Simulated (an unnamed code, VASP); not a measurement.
**One calculation of BaTiO3, two programs**

```
Ba Ti O
1.0
     3.97224    0.00000    0.00000
     0.00000    3.97224    0.00000
     0.00000    0.00000    4.11260
Ba Ti O
1 1 3
Direct
  0.00000 0.00000 0.99559
  0.50000 0.50000 0.47750
  0.50000 0.50000 0.03459
  0.50000 0.00000 0.51766
  0.00000 0.50000 0.51766
```

Alike in both runs: functional r2SCAN; k mesh 8 × 8 × 8; occupations gaussian, width 0.02 eV; no spin polarisation.

The unnamed code relaxed the structure, and its values are those at the end. VASP's run is a single point on that final structure, the one shown.

|  | VASP | unnamed code |
| --- | --- | --- |
| version | VASP 6.6.1 | unnamed code |
| potentials or method | VASP PAW PBE potentials, release 64 (Ba_sv, Ti_sv, O) | scalar-relativistic, plane waves, PAW |
| plane-wave cutoff (eV) | 660 | 500 |
| valence electrons in the cell | 40 | 40 |

The unnamed code gave:

* gap on the k mesh at the Fermi level (eV): 2.23
* least direct gap on the mesh (eV): 2.70
* pressure (GPa): 0.0
* rms of the force components (eV/Å): 0.000

Task: What did VASP give for the same quantities?

Result: gap on the k mesh at the Fermi level (eV): 2.21; least direct gap on the mesh (eV): 2.71; pressure (GPa): 1.7; rms of the force components (eV/Å): 0.059.

VASP's potentials were made for PBE, not for r2SCAN.

Neither program's run includes spin-orbit coupling.

Time and hardware:

|  | unnamed code | VASP |
| --- | --- | --- |
| wall time | 35 s | not given |
| run on | 8 threads | 1 core |
| processor | Arm Neoverse V2 | virtual AMD Turin |
| launch command | `dft run input.yaml --threads 8 --pin off --max-ram 20480MiB --backend cpu --events-out ev --progress --plain --runs-dir out` | `mpirun -np 1 vasp_std > vasp.out` |

Each run was timed once on a shared host, so it is rough. The unnamed code's time covers its whole relaxation, of 10 steps. The unnamed code was a development build. These times show the scale of the cost.
